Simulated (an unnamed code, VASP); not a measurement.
SbTe2O in VASP and in the unnamed code

```xyz
4
Lattice="4.0280 0.0000 0.0000 -2.0140 3.4883 0.0000 0.0000 0.0000 6.9036" Properties=species:S:1:pos:R:3 pbc="T T T"
Sb    2.0140    1.1628    3.4518
Te    0.0000    0.0000    1.4489
Te    0.0000    0.0000    5.4546
O     0.0000    2.3256    0.0000
```

Change from the starting cell: species swapped into the BiPt2Pb type (P-6m2, No. 187).

Alike in both runs: functional PBE; k mesh 12 × 12 × 8; occupations gaussian, width 0.1 eV; no spin polarisation.

The unnamed code relaxed the structure, and its values are those at the end. VASP's run is a single point on that final structure, the one shown.

```csv
,VASP,unnamed code
version,VASP 6.6.1,unnamed code
potentials or method,"VASP PAW PBE potentials, release 64 (Sb, Te, O)","scalar-relativistic, plane waves, PAW"
plane-wave cutoff (eV),520,420
valence electrons in the cell,23,53
```

|  | VASP | unnamed code | unnamed code less VASP |
| --- | --- | --- | --- |
| gap on the k mesh at the Fermi level (eV) | none | none | - |
| pressure (GPa) | -0.1 | 0.0 | +0.12 |
| rms of the force components (eV/Å) | 0.005 | 0.001 | -0.0041 |

A gap of «none» marks a metal or a gap that the smearing closes. VASP's potentials hold 23 valence electrons a cell and the unnamed code's 53, so a difference there can come from the potentials and not from the codes.

Spin-orbit coupling is off throughout.

Cost of the runs:

- unnamed code: 48 s of wall time on 1 thread of an AMD EPYC 9R45 (Zen 5), started by `dft run input.yaml --threads 1 --pin off --max-ram 2560MiB --backend cpu --events-out ev --progress --plain --runs-dir out`.

Each time is that of a single run on a shared host, so it is rough. The unnamed code's time covers its whole relaxation, of 4 steps. The unnamed code was a development build.
